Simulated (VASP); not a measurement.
# FePtC4N4 (P-43m) in VASP: notebook

The runs below take FePtC4N4 through single point, with PBE.

Everything below comes from runs of VASP 6.6.1. Logs are shortened: lines on timing, memory, paths and dates and some standing lists are left out, and cuts for length are marked.

## Step 1: The cell of the first run

Symmetry: P-43m, No. 215, cubic system. Conventional cell: a = 5.907 Å, b = 5.907 Å, c = 5.907 Å, α = 90.00°, β = 90.00°, γ = 90.00°. Within 2.6 Å of Fe (site symmetry -43m) lie 4 C at 1.94 Å. Pt (site symmetry -43m) has 4 N at 2.01 Å within 2.7 Å. C (site symmetry 3m) has 1 N at 1.17 Å within 1.6 Å. Within 1.6 Å of N (site symmetry 3m) lie 1 C at 1.17 Å.

## Step 2: Single point, PBE, collinear spin, ferromagnetic start

INCAR reads:

```
ALGO = Normal ; EDIFF = 1E-6
ENCUT = 700 ; GGA = PE
GGA_COMPAT = F ; ISIF = 2
ISMEAR = 0 ; ISPIN = 2
LASPH = T ; LCHARG = T
LELF = T ; LMAXMIX = 4
LORBIT = 11 ; LREAL = F
LVHAR = T ; LWAVE = F
MAGMOM = 4 0 0 0 0 0 0 0 0 0 ; NBANDS = 50
NELM = 200 ; PREC = Accurate
SIGMA = 0.1
```

KPOINTS reads:

```
k-points
0
Gamma
  4 4 4
```

POSCAR reads:

```
FePtC4N4
1.0
    5.9068706000      0.0000000000      0.0000000000
    0.0000000000      5.9068706000      0.0000000000
    0.0000000000      0.0000000000      5.9068706000
Fe Pt C N
1 1 4 4
Direct
    0.0000000000      0.0000000000      0.0000000000
    0.5000000000      0.5000000000      0.5000000000
    0.1894243000      0.1894243000      0.1894243000
    0.1894243000      0.8105757000      0.8105757000
    0.8105757000      0.1894243000      0.8105757000
    0.8105757000      0.8105757000      0.1894243000
    0.3037826200      0.3037826200      0.3037826200
    0.3037826200      0.6962173800      0.6962173800
    0.6962173800      0.3037826200      0.6962173800
    0.6962173800      0.6962173800      0.3037826200
```

Potentials or basis: VASP PAW PBE potentials, release 64 (Fe_sv, Pt_sv_GW, C, N).

The run is started by

```console
$ cat potpaw_PBE.64/Fe_sv/POTCAR potpaw_PBE.64/Pt_sv_GW/POTCAR potpaw_PBE.64/C/POTCAR potpaw_PBE.64/N/POTCAR > POTCAR
$ mpirun -np 1 vasp_std > vasp.out
```

OUTCAR:

```text
EDIFF = 1E-6
   ENCUT = 700
   GGA = PE
   ISIF = 2
   ISMEAR = 0
   ISPIN = 2
   LASPH = T
   LORBIT = 11
   LREAL = F
   NELM = 200
   PREC = Accurate

 ion  position               nearest neighbor table
   1  0.000  0.000  0.000-   3 1.94   4 1.94   5 1.94   6 1.94
   2  0.500  0.500  0.500-   7 2.01   8 2.01   9 2.01  10 2.01
   3  0.189  0.189  0.189-   7 1.17   1 1.94
   4  0.189  0.811  0.811-   8 1.17   1 1.94
   5  0.811  0.189  0.811-   9 1.17   1 1.94
   6  0.811  0.811  0.189-  10 1.17   1 1.94
   7  0.304  0.304  0.304-   3 1.17   2 2.01
   8  0.304  0.696  0.696-   4 1.17   2 2.01
   9  0.696  0.304  0.696-   5 1.17   2 2.01
  10  0.696  0.696  0.304-   6 1.17   2 2.01

  LATTYP: Found a simple cubic cell.
 ALAT       =     5.9068706000

  Lattice vectors:

 A1 = (   5.9068706000,   0.0000000000,   0.0000000000)
 A2 = (   0.0000000000,   5.9068706000,   0.0000000000)
 A3 = (   0.0000000000,   0.0000000000,   5.9068706000)

Analysis of symmetry for initial positions (statically):
=====================================================================
 Subroutine PRICEL returns:
 Original cell was already a primitive cell.

 Routine SETGRP: Setting up the symmetry group for a
 simple cubic supercell.

 Subroutine GETGRP returns: Found 24 space group operations
 (whereof 24 operations were pure point group operations)
 out of a pool of 48 trial point group operations.

The static configuration has the point symmetry T_d .

Analysis of symmetry for dynamics (positions and initial velocities):
=====================================================================
 Subroutine PRICEL returns:
 Original cell was already a primitive cell.

 Routine SETGRP: Setting up the symmetry group for a
 simple cubic supercell.

 Subroutine GETGRP returns: Found 24 space group operations
 (whereof 24 operations were pure point group operations)
 out of a pool of 48 trial point group operations.

The dynamic configuration has the point symmetry T_d .

Analysis of structural, dynamic, and magnetic symmetry:
=====================================================================
 Subroutine PRICEL returns:
 Original cell was already a primitive cell.

 Routine SETGRP: Setting up the symmetry group for a
 simple cubic supercell.

 Subroutine GETGRP returns: Found 24 space group operations
 (whereof 24 operations were pure point group operations)
 out of a pool of 48 trial point group operations.

The overall configuration has the point symmetry T_d .

 Subroutine INISYM returns: Found 24 space group operations
 (whereof 24 operations are pure point group operations),
 and found     1 'primitive' translations

----------------------------------------------------------------------------------------

                                     Primitive cell

  volume of cell :     206.0973

  direct lattice vectors                    reciprocal lattice vectors
     5.906870600  0.000000000  0.000000000     0.169294381  0.000000000  0.000000000
     0.000000000  5.906870600  0.000000000     0.000000000  0.169294381  0.000000000
     0.000000000  0.000000000  5.906870600     0.000000000  0.000000000  0.169294381

  length of vectors
     5.906870600  5.906870600  5.906870600     0.169294381  0.169294381  0.169294381

  position of ions in fractional coordinates (direct lattice)
     0.000000000  0.000000000  0.000000000
     0.500000000  0.500000000  0.500000000
     0.189424300  0.189424300  0.189424300
     0.189424300  0.810575700  0.810575700
     0.810575700  0.189424300  0.810575700
     0.810575700  0.810575700  0.189424300
     0.303782620  0.303782620  0.303782620
     0.303782620  0.696217380  0.696217380
     0.696217380  0.303782620  0.696217380
     0.696217380  0.696217380  0.303782620

  ion indices of the primitive-cell ions
   primitive index   ion index
                 1           1
                 2           2
                 3           3
                 4           4
                 5           5
                 6           6
                 7           7
                 8           8
                 9           9
                10          10

----------------------------------------------------------------------------------------

 KPOINTS: k-points

Automatic generation of k-mesh.
 Grid dimensions read from file:
 generate k-points for:    4    4    4

 Generating k-lattice:

  Cartesian coordinates                     Fractional coordinates (reciprocal lattice)
     0.042323595  0.000000000  0.000000000     0.250000000  0.000000000  0.000000000
     0.000000000  0.042323595  0.000000000     0.000000000  0.250000000  0.000000000
     0.000000000  0.000000000  0.042323595     0.000000000  0.000000000  0.250000000

  Length of vectors
     0.042323595  0.042323595  0.042323595

  Shift w.r.t. Gamma in fractional coordinates (k-lattice)
     0.000000000  0.000000000  0.000000000

 Subroutine IBZKPT returns following result:
 ===========================================

 Found     10 irreducible k-points:

 Following reciprocal coordinates:
            Coordinates               Weight
  0.000000  0.000000  0.000000      1.000000
  0.250000  0.000000  0.000000      6.000000
  0.500000  0.000000  0.000000      3.000000
  0.250000  0.250000  0.000000     12.000000
  0.500000  0.250000  0.000000     12.000000
  0.500000  0.500000  0.000000      3.000000
  0.250000  0.250000  0.250000      8.000000
  0.500000  0.250000  0.250000     12.000000
  0.500000  0.500000  0.250000      6.000000
  0.500000  0.500000  0.500000      1.000000
   k-points           NKPTS =     10   k-points in BZ     NKDIM =     10   number of bands    NBANDS=     50
   number of dos      NEDOS =    301   number of ions     NIONS =     10
   total plane-waves  NPLWV = 157464
   dimension x,y,z NGX =    54 NGY =   54 NGZ =   54
   dimension x,y,z NGXF=   108 NGYF=  108 NGZF=  108
   ions per type =               1   1   4   4
   NGX,Y,Z   is equivalent  to a cutoff of  15.20, 15.20, 15.20 a.u.
   NGXF,Y,Z  is equivalent  to a cutoff of  30.40, 30.40, 30.40 a.u.
 SYSTEM =  unknown system
   PREC   = accura    normal or accurate (medium, high low for compatibility)
   ISTART =      0    job   : 0-new  1-cont  2-samecut
   ICHARG =      2    charge: 1-file 2-atom 10-const
   ISPIN  =      2    spin polarized calculation?
   LNONCOLLINEAR =      F non collinear calculations
   LSORBIT =      F    spin-orbit coupling
   LASPH  =      T    aspherical Exc in radial PAW
   ENCUT  =  700.0 eV  51.45 Ry    7.17 a.u.  12.74 12.74 12.74*2*pi/ulx,y,z
   NELM   =    200;   NELMIN=  2; NELMDL= -5     # of ELM steps
   EDIFF  = 0.1E-05   stopping-criterion for ELM
   LREAL  =      F    real-space projection
   EDIFFG = 0.1E-04   stopping-criterion for IOM
   NSW    =      0    number of steps for IOM
   IBRION =     -1    ionic relax: 0-MD 1-quasi-New 2-CG
   NFREE  =      0    steps in history (QN), initial steepest desc. (CG)
   ISIF   =      2    stress and relaxation
   ISYM   =      2    0-nonsym 1-usesym 2-fastsym
   POTIM  = 0.5000    time-step for ionic-motion
   TEBEG  =    0.0;   TEEND  =   0.0 temperature during run
   PSTRESS=    0.0 pullay stress
   NELECT =      70.0000    total number of electrons
   NUPDOWN=      -1.0000    fix difference up-down
   EMIN   =  10.00;   EMAX   =-10.00  energy-range for DOS
   EFERMI =   0.00;   METHOD = LEGACY
   ISMEAR =     0;   SIGMA  =   0.10  broadening in eV -4-tet -1-fermi 0-gaus
   EFERMI_NEDOS =   21; number of points for ismear=-14 and -15
   IALGO  =     38    algorithm
   IMIX   =      4    mixing-type and parameters
     AMIX     =   0.40;   BMIX     =  1.00
     AMIX_MAG =   1.60;   BMIX_MAG =  1.00
  volume/ion in A,a.u.               =      20.61       139.08
  Fermi-wavevector in a.u.,A,eV,Ry     =   1.142221  2.158484 17.751090  1.304668
  Thomas-Fermi vector in A             =   2.278919
   LORBIT       =     11    0 simple, 1 ext, 2 COOP (PROOUT), +10 PAW based schemes
   GGA     = PE    functional components
   LHFCALC =     F    Hartree Fock is set to
   AEXX    =    0.0000 exact exchange contribution
   IVDW    =     0    specifies the selected vdW correction
   LEPSILON=     F    determine dielectric tensor
   LRPA    =     F    only Hartree local field effects (RPA)
 spin polarized calculation
 Gauss-broadening in eV      SIGMA  =   0.10
  energy-cutoff  :      700.00
  volume of cell :      206.10
 maximum number of plane-waves:      8722
 NGX is ok and might be reduce to    54

 number of electron      70.0000019 magnetization       0.0019823

 number of electron      70.0000019 magnetization      -0.0001244

 Free energy of the ion-electron system (eV)
  ---------------------------------------------------
  ext. energy  EPLUGINS =         0.00000000
  ---------------------------------------------------
  free energy    TOTEN  =       -76.50654911 eV

  energy without entropy =      -76.48577760  energy(sigma->0) =      -76.49616335

 E-fermi :  -0.4744     XC(G=0):  -7.3878

 val. band max:       -0.4807903678   @ k =   0.5000   0.5000   0.0000
 cond. band min:      -0.4711754166   @ k =   0.5000   0.0000   0.0000
 fundamental gap:      0.0096149511
 Fermi energy:        -0.4744399241

 spin component 1

 k-point     1 :       0.0000    0.0000    0.0000
  band No.  band energies     occupation
      1     -99.1774      1.00000
      2     -87.7078      1.00000
      3     -53.7609      1.00000
      4     -53.7609      1.00000
      5     -53.7609      1.00000
      6     -53.3149      1.00000
[... 39 lines left out ...]
     46       4.7368      0.00000
     47       4.7368      0.00000
[... 408 lines left out ...]
      6     -53.3149      1.00000
[... 39 lines left out ...]
     46       4.7276      0.00000
     47       5.8019      0.00000
 Fermi energy:        -0.4744399241

 spin component 2

 k-point     1 :       0.0000    0.0000    0.0000
  band No.  band energies     occupation
      1     -99.1774      1.00000
      2     -87.7079      1.00000
      3     -53.7610      1.00000
      4     -53.7610      1.00000
      5     -53.7610      1.00000
      6     -53.3149      1.00000
[... 39 lines left out ...]
     46       4.7368      0.00000
     47       4.7368      0.00000
[... 408 lines left out ...]
      6     -53.3149      1.00000
[... 39 lines left out ...]
     46       4.7276      0.00000
     47       5.8019      0.00000
 [bands above 47 left out]

------------------------ aborting loop because EDIFF is reached ----------------------------------------

  FORCE on cell =-STRESS in cart. coord.  units (eV):
  Direction    XX          YY          ZZ          XY          YZ          ZX
  --------------------------------------------------------------------------------------
  -------------------------------------------------------------------------------------
  Total       -0.8997894     -0.8997894     -0.8997894      0.0000000      0.0000000      0.0000000
  in kB       -6.9948608     -6.9948608     -6.9948608      0.0000000      0.0000000      0.0000000
  external PRESSURE =      -6.9948608 kB  Pullay stress =       0.0000000 kB

 VOLUME and BASIS-vectors are now :
 -----------------------------------------------------------------------------
  energy-cutoff  :      700.00
  volume of cell :      206.10
      direct lattice vectors                 reciprocal lattice vectors
     5.906870600  0.000000000  0.000000000     0.169294381  0.000000000  0.000000000
     0.000000000  5.906870600  0.000000000     0.000000000  0.169294381  0.000000000
     0.000000000  0.000000000  5.906870600     0.000000000  0.000000000  0.169294381

 POSITION                                       TOTAL-FORCE (eV/Angst)
 -----------------------------------------------------------------------------------
      0.00000      0.00000      0.00000        -0.000000      0.000000     -0.000000
      2.95344      2.95344      2.95344        -0.000000      0.000000     -0.000000
      1.11890      1.11890      1.11890        -1.753485     -1.753485     -1.753485
      1.11890      4.78797      4.78797        -1.753485      1.753485      1.753485
      4.78797      1.11890      4.78797         1.753485     -1.753485      1.753485
      4.78797      4.78797      1.11890         1.753485      1.753485     -1.753485
      1.79440      1.79440      1.79440         0.775093      0.775093      0.775093
      1.79440      4.11247      4.11247         0.775093     -0.775093     -0.775093
      4.11247      1.79440      4.11247        -0.775093      0.775093     -0.775093
      4.11247      4.11247      1.79440        -0.775093     -0.775093      0.775093
 -----------------------------------------------------------------------------------
    total drift:                               -0.000000     -0.000000     -0.000000

  FREE ENERGIE OF THE ION-ELECTRON SYSTEM (eV)
  ---------------------------------------------------
  free  energy   TOTEN  =       -76.5065491101 eV

  energy  without entropy=      -76.4857775985  energy(sigma->0) =      -76.49616335

 total charge

# of ion       s       p       d       f       tot
--------------------------------------------------
    1        2.176   6.042   5.487   0.000  13.706
    2        3.802   6.121   7.367   0.032  17.322
    3        0.954   1.625   0.000   0.000   2.579
    4        0.954   1.625   0.000   0.000   2.579
    5        0.954   1.625   0.000   0.000   2.579
    6        0.954   1.625   0.000   0.000   2.579
    7        1.295   2.556   0.000   0.000   3.850
    8        1.295   2.556   0.000   0.000   3.850
    9        1.295   2.556   0.000   0.000   3.850
   10        1.295   2.556   0.000   0.000   3.850
--------------------------------------------------
tot         14.974  28.887  12.854   0.032  56.747

 magnetization (x)

# of ion       s       p       d       f       tot
--------------------------------------------------
    1       -0.000  -0.000  -0.000   0.000  -0.000
    2       -0.000   0.000   0.000   0.000   0.000
    3       -0.000  -0.000   0.000   0.000  -0.000
    4       -0.000  -0.000   0.000   0.000  -0.000
    5       -0.000  -0.000   0.000   0.000  -0.000
    6       -0.000  -0.000   0.000   0.000  -0.000
    7        0.000  -0.000   0.000   0.000  -0.000
    8        0.000  -0.000   0.000   0.000  -0.000
    9        0.000  -0.000   0.000   0.000  -0.000
   10        0.000  -0.000   0.000   0.000  -0.000
--------------------------------------------------
tot         -0.000  -0.000  -0.000   0.000  -0.000
```

Wall time 7.1 min (1 thread of Intel Xeon 6975P-C (Granite Rapids), shared host); peak memory 0.68 GiB.

Results:

```
Free energy                                           : -76.5065 eV
Pressure                                              : -0.7 GPa
Largest force                                         : 3.037 eV/Å
Band gap on the k mesh                                : 0.05 eV (least direct gap 0.20 eV)
Net moment                                            : 0.00 μB per cell
Valence electrons inside the program's atomic spheres : Fe 13.71; Pt 17.32; C 2.58; N 3.85
```

Forces in eV/Å, atoms in the order of the input:
```
Fe   0.000  0.000  0.000
Pt   0.000  0.000  0.000
C   -1.753 -1.753 -1.753
C   -1.753  1.753  1.753
C    1.753 -1.753  1.753
C    1.753  1.753 -1.753
N    0.775  0.775  0.775
N    0.775 -0.775 -0.775
N   -0.775  0.775 -0.775
N   -0.775 -0.775  0.775
```

Caveat: the smearing spreads over this small gap; the moments typed at the start vanished in this run; spin-orbit coupling is left out, which moves the levels of the heavy elements; forces of over 1 eV/Å act on the atoms, so gaps and moduli don't describe the material at rest. A k mesh can miss the band edges.

(Continued in part 2 of 2.)

The gap in the log of VASP goes by the Fermi energy; the results here count the filled bands.